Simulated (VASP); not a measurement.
# FeO (Pm-3m) in VASP: notebook

The runs below take FeO through single point, with PBE+U.

All numbers are computed with VASP 6.6.1; they aren't measurements. Logs are shortened: lines on timing, memory, paths and dates and some standing lists are left out, and cuts for length are marked.

**1. The cell of the first run**

It takes space group Pm-3m (No. 221, cubic). The conventional cell has a = 2.612 Å, b = 2.612 Å, c = 2.612 Å, α = 90.00°, β = 90.00°, γ = 90.00°. Within 3.0 Å of Fe (site symmetry m-3m) lie 8 O at 2.26 Å and 6 Fe at 2.61 Å. Within 3.0 Å of O (site symmetry m-3m) lie 8 Fe at 2.26 Å and 6 O at 2.61 Å.

**2. Single point, PBE+U, collinear spin, zero start**

Input file INCAR:

```
PREC = Accurate
ENCUT = 600
EDIFF = 1E-6
ISMEAR = 0
SIGMA = 0.05
LREAL = False
LASPH = True
NELM = 200
ALGO = Normal
ISIF = 2
LWAVE = False
LCHARG = False
ISPIN = 2
MAGMOM = 0 0 0 0
LORBIT = 11
LMAXMIX = 4
LDAU = True
LDAUTYPE = 1
LDAUL = 2 -1
LDAUU = 7 0
LDAUJ = 0.5 0
LDAUPRINT = 1
GGA = PE
NBANDS = 26
GGA_COMPAT = False
```

Input file KPOINTS:

```
regular mesh
0
Gamma
  7 7 7
```

Input file POSCAR:

```
FeO
1.0
    2.6124696300      0.0000000000      2.6124696300
    0.0000000000      2.6124696300      2.6124696300
    0.0000000000      0.0000000000      5.2249392600
Fe O
2 2
Direct
    0.0000000000      0.0000000000      0.0000000000
    0.0000000000      0.0000000000      0.5000000000
    0.5000000000      0.5000000000      0.7500000000
    0.5000000000      0.5000000000      0.2500000000
```

Potentials or basis: VASP PAW PBE potentials, release 64 (Fe, O).

Started as:

```console
> cat potpaw_PBE.64/Fe/POTCAR potpaw_PBE.64/O/POTCAR > POTCAR
> mpirun -np 1 vasp_std > vasp.out
```

OUTCAR:

```text
PREC = Accurate
   ENCUT = 600
   EDIFF = 1E-6
   ISMEAR = 0
   LREAL = False
   LASPH = True
   NELM = 200
   ISIF = 2
   ISPIN = 2
   LORBIT = 11
   GGA = PE

 ion  position               nearest neighbor table
   1  0.000  0.000  0.000-   3 2.26   3 2.26   4 2.26   3 2.26   4 2.26   4 2.26   3 2.26   4 2.26
                             2 2.61   2 2.61   2 2.61   2 2.61   2 2.61   2 2.61
   2  0.000  0.000  0.500-   4 2.26   3 2.26   4 2.26   3 2.26   4 2.26   3 2.26   4 2.26   3 2.26
                             1 2.61   1 2.61   1 2.61   1 2.61   1 2.61   1 2.61
   3  0.500  0.500  0.750-   2 2.26   1 2.26   2 2.26   1 2.26   2 2.26   1 2.26   2 2.26   1 2.26

   4  0.500  0.500  0.250-   1 2.26   1 2.26   2 2.26   1 2.26   2 2.26   2 2.26   1 2.26   2 2.26

  LATTYP: Found a face centered cubic cell.
 ALAT       =     5.2249392600

  Lattice vectors:

 A1 = (   2.6124696300,  -2.6124696300,   0.0000000000)
 A2 = (   2.6124696300,   0.0000000000,   2.6124696300)
 A3 = (   0.0000000000,  -2.6124696300,   2.6124696300)

Analysis of symmetry for initial positions (statically):
=====================================================================
 Subroutine PRICEL returns following result:

  LATTYP: Found a simple cubic cell.
 ALAT       =     2.6124696300
[... 12 lines left out ...]
 Subroutine GETGRP returns: Found 48 space group operations
 (whereof 48 operations were pure point group operations)
 out of a pool of 48 trial point group operations.

The static configuration has the point symmetry O_h .

Analysis of symmetry for dynamics (positions and initial velocities):
=====================================================================
 Subroutine PRICEL returns following result:

  LATTYP: Found a simple cubic cell.
 ALAT       =     2.6124696300
[... 12 lines left out ...]
 Subroutine GETGRP returns: Found 48 space group operations
 (whereof 48 operations were pure point group operations)
 out of a pool of 48 trial point group operations.

The dynamic configuration has the point symmetry O_h .

Analysis of structural, dynamic, and magnetic symmetry:
=====================================================================
 Subroutine PRICEL returns following result:

  LATTYP: Found a simple cubic cell.
 ALAT       =     2.6124696300
[... 12 lines left out ...]
 Subroutine GETGRP returns: Found 48 space group operations
 (whereof 48 operations were pure point group operations)
 out of a pool of 48 trial point group operations.

The overall configuration has the point symmetry O_h .

 Subroutine INISYM returns: Found 48 space group operations
 (whereof 48 operations are pure point group operations),
 and found     2 'primitive' translations

----------------------------------------------------------------------------------------

                                     Primitive cell

  volume of cell :      17.8301

  direct lattice vectors                    reciprocal lattice vectors
     0.000000000 -2.612469630  0.000000000     0.000000000 -0.382779569  0.000000000
     2.612469630  0.000000000  0.000000000     0.382779569  0.000000000  0.000000000
     0.000000000  0.000000000  2.612469630     0.000000000  0.000000000  0.382779569

  length of vectors
[... 145 lines left out ...]
  o =  0.4278  v =  0.0000  0.0000  0.0000  0.0000  0.0000  0.0000  0.8713 -0.0000  0.4907  0.0000      0.0000  0.0000  0.0000  0.0000  0.0000  0.0000  0.0000  0.0000  0.0000  0.0000
  o =  0.4278  v =  0.0000  0.0000  0.0000  0.0000  0.0000  1.0000  0.0000  0.0000  0.0000  0.0000      0.0000  0.0000  0.0000  0.0000  0.0000  0.0000  0.0000  0.0000  0.0000  0.0000
  o =  0.4278  v =  0.0000 -0.0876  0.0000  0.9962 -0.0000  0.0000  0.0000  0.0000  0.0000  0.0000      0.0000  0.0000  0.0000  0.0000  0.0000  0.0000  0.0000  0.0000  0.0000  0.0000
  o =  0.4278  v =  1.0000  0.0000  0.0000  0.0000  0.0000  0.0000  0.0000  0.0000  0.0000  0.0000      0.0000  0.0000  0.0000  0.0000  0.0000  0.0000  0.0000  0.0000  0.0000  0.0000
  o =  0.4278  v =  0.0000  0.9962 -0.0000  0.0876 -0.0000  0.0000  0.0000  0.0000  0.0000  0.0000      0.0000  0.0000  0.0000  0.0000  0.0000  0.0000  0.0000  0.0000  0.0000  0.0000
  o =  0.9650  v =  0.0000 -0.0000 -0.9996  0.0000  0.0288  0.0000  0.0000  0.0000  0.0000  0.0000      0.0000  0.0000  0.0000  0.0000  0.0000  0.0000  0.0000  0.0000  0.0000  0.0000
  o =  0.9650  v =  0.0000 -0.0000  0.0288  0.0000  0.9996  0.0000  0.0000  0.0000  0.0000  0.0000      0.0000  0.0000  0.0000  0.0000  0.0000  0.0000  0.0000  0.0000  0.0000  0.0000
  o =  0.9650  v =  0.0000  0.0000  0.0000  0.0000  0.0000  0.0000 -0.0000 -0.9954 -0.0000 -0.0955      0.0000  0.0000  0.0000  0.0000  0.0000  0.0000  0.0000  0.0000  0.0000  0.0000
  o =  0.9650  v =  0.0000  0.0000  0.0000  0.0000  0.0000  0.0000  0.0000 -0.0955 -0.0000  0.9954      0.0000  0.0000  0.0000  0.0000  0.0000  0.0000  0.0000  0.0000  0.0000  0.0000

atom =   2  type =  1  l = 2

 onsite density matrix

spin component  1

  0.4278 -0.0000  0.0000 -0.0000  0.0000
 -0.0000  0.4278 -0.0000 -0.0000  0.0000
  0.0000 -0.0000  0.9650  0.0000  0.0000
 -0.0000 -0.0000  0.0000  0.4278  0.0000
  0.0000  0.0000  0.0000  0.0000  0.9650

spin component  2

  0.4278 -0.0000  0.0000 -0.0000  0.0000
 -0.0000  0.4278 -0.0000 -0.0000  0.0000
  0.0000 -0.0000  0.9650  0.0000  0.0000
 -0.0000 -0.0000  0.0000  0.4278  0.0000
  0.0000  0.0000  0.0000  0.0000  0.9650

 occupancies and eigenvectors

  o =  0.4278  v =  0.0000  0.0000  0.0000  0.0000  0.0000  1.0000  0.0000  0.0000  0.0000  0.0000      0.0000  0.0000  0.0000  0.0000  0.0000  0.0000  0.0000  0.0000  0.0000  0.0000
  o =  0.4278  v =  0.0000  0.0000  0.0000  0.0000  0.0000  0.0000 -0.9893  0.0000  0.1458  0.0000      0.0000  0.0000  0.0000  0.0000  0.0000  0.0000  0.0000  0.0000  0.0000  0.0000
  o =  0.4278  v =  0.0000  0.0000  0.0000  0.0000  0.0000  0.0000  0.1458 -0.0000  0.9893  0.0000      0.0000  0.0000  0.0000  0.0000  0.0000  0.0000  0.0000  0.0000  0.0000  0.0000
  o =  0.4278  v =  0.0000 -0.9807 -0.0000  0.1955 -0.0000  0.0000  0.0000  0.0000  0.0000  0.0000      0.0000  0.0000  0.0000  0.0000  0.0000  0.0000  0.0000  0.0000  0.0000  0.0000
  o =  0.4278  v =  1.0000  0.0000  0.0000  0.0000  0.0000  0.0000  0.0000  0.0000  0.0000  0.0000      0.0000  0.0000  0.0000  0.0000  0.0000  0.0000  0.0000  0.0000  0.0000  0.0000
  o =  0.4278  v =  0.0000  0.1955 -0.0000  0.9807 -0.0000  0.0000  0.0000  0.0000  0.0000  0.0000      0.0000  0.0000  0.0000  0.0000  0.0000  0.0000  0.0000  0.0000  0.0000  0.0000
  o =  0.9650  v =  0.0000 -0.0000  0.9816 -0.0000 -0.1909  0.0000  0.0000  0.0000  0.0000  0.0000      0.0000  0.0000  0.0000  0.0000  0.0000  0.0000  0.0000  0.0000  0.0000  0.0000
  o =  0.9650  v =  0.0000 -0.0000  0.1909  0.0000  0.9816  0.0000  0.0000  0.0000  0.0000  0.0000      0.0000  0.0000  0.0000  0.0000  0.0000  0.0000  0.0000  0.0000  0.0000  0.0000
  o =  0.9650  v =  0.0000  0.0000  0.0000  0.0000  0.0000  0.0000  0.0000  0.9993  0.0000 -0.0386      0.0000  0.0000  0.0000  0.0000  0.0000  0.0000  0.0000  0.0000  0.0000  0.0000
  o =  0.9650  v =  0.0000  0.0000  0.0000  0.0000  0.0000  0.0000  0.0000  0.0386  0.0000  0.9993      0.0000  0.0000  0.0000  0.0000  0.0000  0.0000  0.0000  0.0000  0.0000  0.0000

 number of electron      28.0000004 magnetization       0.0001237

 Free energy of the ion-electron system (eV)
  ---------------------------------------------------
  ext. energy  EPLUGINS =         0.00000000
  ---------------------------------------------------
  free energy    TOTEN  =       -13.94338523 eV

  energy without entropy =      -13.93573902  energy(sigma->0) =      -13.93956212

 E-fermi :   6.7262     XC(G=0): -12.9761

 val. band max:        6.7032711510   @ k =   0.4286   0.2857   0.0000
 cond. band min:       6.7416240706   @ k =   0.2857   0.2857   0.1429
 fundamental gap:      0.0383529196
 Fermi energy:         6.7261962251

 spin component 1

 k-point     1 :       0.0000    0.0000    0.0000
  band No.  band energies     occupation
      1     -14.2153      1.00000
      2     -11.4045      1.00000
      3      -0.4935      1.00000
      4      -0.4935      1.00000
      5      -0.4934      1.00000
      6       0.9063      1.00000
[... 569 lines left out ...]
     25      23.8497      0.00000
     26      24.3654      0.00000
 Fermi energy:         6.7261962251

 spin component 2

 k-point     1 :       0.0000    0.0000    0.0000
  band No.  band energies     occupation
      1     -14.2152      1.00000
      2     -11.4044      1.00000
      3      -0.4935      1.00000
      4      -0.4935      1.00000
      5      -0.4934      1.00000
      6       0.9062      1.00000
[... 569 lines left out ...]
     25      23.8498      0.00000
     26      24.3654      0.00000

------------------------ aborting loop because EDIFF is reached ----------------------------------------

  FORCE on cell =-STRESS in cart. coord.  units (eV):
  Direction    XX          YY          ZZ          XY          YZ          ZX
  --------------------------------------------------------------------------------------
  -------------------------------------------------------------------------------------
  Total       -2.5197906     -2.5197906     -2.5197906      0.0000000     -0.0000000      0.0000000
  in kB     -113.2116951   -113.2116951   -113.2116951      0.0000000     -0.0000000      0.0000000
  external PRESSURE =    -113.2116951 kB  Pullay stress =       0.0000000 kB

 VOLUME and BASIS-vectors are now :
 -----------------------------------------------------------------------------
  energy-cutoff  :      600.00
  volume of cell :       35.66
      direct lattice vectors                 reciprocal lattice vectors
     2.612469630  0.000000000  2.612469630     0.382779569  0.000000000  0.000000000
     0.000000000  2.612469630  2.612469630     0.000000000  0.382779569  0.000000000
     0.000000000  0.000000000  5.224939260    -0.191389785 -0.191389785  0.191389785

 POSITION                                       TOTAL-FORCE (eV/Angst)
 -----------------------------------------------------------------------------------
      0.00000      0.00000      0.00000        -0.000000      0.000000     -0.000000
      0.00000      0.00000      2.61247         0.000000     -0.000000     -0.000000
      1.30623      1.30623      6.53117        -0.000000      0.000000      0.000000
      1.30623      1.30623      3.91870        -0.000000      0.000000      0.000000
 -----------------------------------------------------------------------------------
    total drift:                                0.000000      0.000000      0.000000

  FREE ENERGIE OF THE ION-ELECTRON SYSTEM (eV)
  ---------------------------------------------------
  free  energy   TOTEN  =       -13.9433852320 eV

  energy  without entropy=      -13.9357390175  energy(sigma->0) =      -13.93956212

 total charge

# of ion       s       p       d       tot
------------------------------------------
    1        0.268   0.336   6.398   7.002
    2        0.268   0.336   6.398   7.002
    3        1.588   3.322   0.000   4.910
    4        1.588   3.322   0.000   4.910
--------------------------------------------------
tot          3.712   7.315  12.796  23.823

 magnetization (x)

# of ion       s       p       d       tot
------------------------------------------
    1        0.000  -0.000   0.000   0.000
    2        0.000  -0.000   0.000   0.000
    3        0.000   0.000   0.000   0.000
    4        0.000   0.000   0.000   0.000
--------------------------------------------------
tot          0.000   0.000   0.000   0.000
```

It took 2.4 min on 1 thread of Intel Xeon (Emerald Rapids), shared host; peak memory 0.23 GiB.

What came out:

```
Free energy                                           : -13.9434 eV
Pressure                                              : -11.3 GPa
Band gap on the k mesh                                : zero (filled and empty bands overlap)
Net moment                                            : 0.00 μB per cell
Valence electrons inside the program's atomic spheres : Fe 7.00; O 4.91
```

Eigenvalues of the final occupation matrices:
| site | spin | trace | eigenvalues |
| --- | --- | --- | --- |
| site 1 d | 1 | 3.21 | 0.43 0.43 0.43 0.96 0.96 |
| site 1 d | 2 | 3.21 | 0.43 0.43 0.43 0.96 0.96 |
| site 2 d | 1 | 3.21 | 0.43 0.43 0.43 0.96 0.96 |
| site 2 d | 2 | 3.21 | 0.43 0.43 0.43 0.96 0.96 |

Caveat: the cell stands under tension; no moment was typed at the start, so none could form.

**3. Single point, PBE+U, collinear spin, antiferromagnetic start**

Input file INCAR:

```
ALGO = Normal
EDIFF = 1E-6
ENCUT = 600
GGA = PE
GGA_COMPAT = F
ISIF = 2
ISMEAR = 0
ISPIN = 2
LASPH = T
LCHARG = T
LDAU = T
LDAUJ = 0.5 0
LDAUL = 2 -1
LDAUPRINT = 1
LDAUTYPE = 1
LDAUU = 7 0
LELF = T
LMAXMIX = 4
LORBIT = 11
LREAL = F
LVHAR = T
LWAVE = F
MAGMOM = 3.81 -3.81 0 0
NBANDS = 26
NELM = 200
PREC = Accurate
SIGMA = 0.05
```

Input file KPOINTS:

```
k-points
0
Gamma
  7 7 7
```

POSCAR is that of step 2.

Potentials or basis: VASP PAW PBE potentials, release 64 (Fe, O).

Started as:

```console
> cat potpaw_PBE.64/Fe/POTCAR potpaw_PBE.64/O/POTCAR > POTCAR
> mpirun -np 1 vasp_std > vasp.out
```

Run time: 65 s. Hardware: 1 thread of Intel Xeon 8481C, shared host; peak memory 0.23 GiB.

The run converged. Its results:

| Quantity | Value |
| --- | --- |
| Free energy | -21.8916 eV |
| Pressure | 12.8 GPa |
| Band gap on the k mesh | zero (filled and empty bands overlap) |
| Net moment | 0.00 μB per cell |
| Site moments | Fe +3.78, -3.78; O +0.00 μB |
| Valence electrons inside the program's atomic spheres | Fe 6.83; O 5.01 |

Levels at points of the mesh, in eV from the Fermi level:
Spin up:
```tsv
k point	band 12	band 13	band 14	band 15	band 16	band 17
(0.00, 0.00, 0.00)	-1.97	-1.97	0.03	0.03	1.58	4.81
```
Spin down:
| k point | band 12 | band 13 | band 14 | band 15 | band 16 | band 17 |
| --- | --- | --- | --- | --- | --- | --- |
| (0.00, 0.00, 0.00) | -1.97 | -1.97 | 0.03 | 0.03 | 1.58 | 4.81 |

Eigenvalues of the final occupation matrices:
```csv
site,spin,trace,eigenvalues
site 1 d,1,4.95,0.95 0.95 1.01 1.01 1.01
site 1 d,2,1.21,0.08 0.08 0.08 0.49 0.49
site 2 d,1,1.21,0.08 0.08 0.08 0.49 0.49
site 2 d,2,4.95,0.95 0.95 1.01 1.01 1.01
```

Caveat: the cell stands under pressure. The state reached can hang on the start; a lower one may exist.

The gap in the log of VASP goes by the Fermi energy; the results here count the filled bands.